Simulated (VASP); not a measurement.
Cd: single point with PBE

Cd:

```
CELL_PARAMETERS angstrom
3.00071 0.00000 0.00000
-1.50036 2.59869 0.00000
0.00000 0.00000 5.92616
ATOMIC_POSITIONS crystal
Cd 0.33333 0.66667 0.25000
Cd 0.66667 0.33333 0.75000
```

| Quantity | Value |
| --- | --- |
| Program | VASP 6.6.1 |
| Task | single point |
| Functional | PBE |
| Potentials or basis | VASP PAW PBE potentials, release 64 (Cd) |
| Cutoff | 520 eV |
| k mesh | 12 × 12 × 6 |
| Occupations | fermi-dirac, width 1 eV |
| Spin | no spin polarisation |
| Dipole correction | no |
| Further INCAR settings | ALGO = Normal; EDIFF = 1e-06; NBANDS = 19 |

* Pressure: 4.4 GPa
* Band gap on the k mesh: zero (bands 12 and 13 overlap by 4.10 eV)

Stress tensor (GPa, compression positive):
```
5.59 0.00 0.00
0.00 5.59 0.00
0.00 0.00 1.88
```

Levels at points of the mesh, in eV from the Fermi level:
```tsv
k point	band 9	band 10	band 11	band 12	band 13	band 14	band 15	band 16
(0.00, 0.00, 0.00)	-8.28	-8.28	-8.24	-3.38	-2.72	9.17	13.30	14.71
(0.50, 0.00, 0.00)	-8.01	-7.99	-1.89	-1.47	1.78	2.80	3.16	5.17
(0.00, 0.00, 0.50)	-8.36	-8.36	-6.92	-6.92	3.01	3.01	15.01	15.01
(0.50, 0.00, 0.50)	-8.00	-8.00	-1.16	-1.16	0.22	0.22	7.49	7.49
```

Wall time 42 s on 1 thread of Intel(R) Xeon(R) Platinum 8259CL CPU @ 2.50GHz (Skylake/Cascade Lake), on a shared host, peak memory 0.2 GiB.

Caveat: the cell stands under pressure; so wide a smearing shifts energies and pressures.
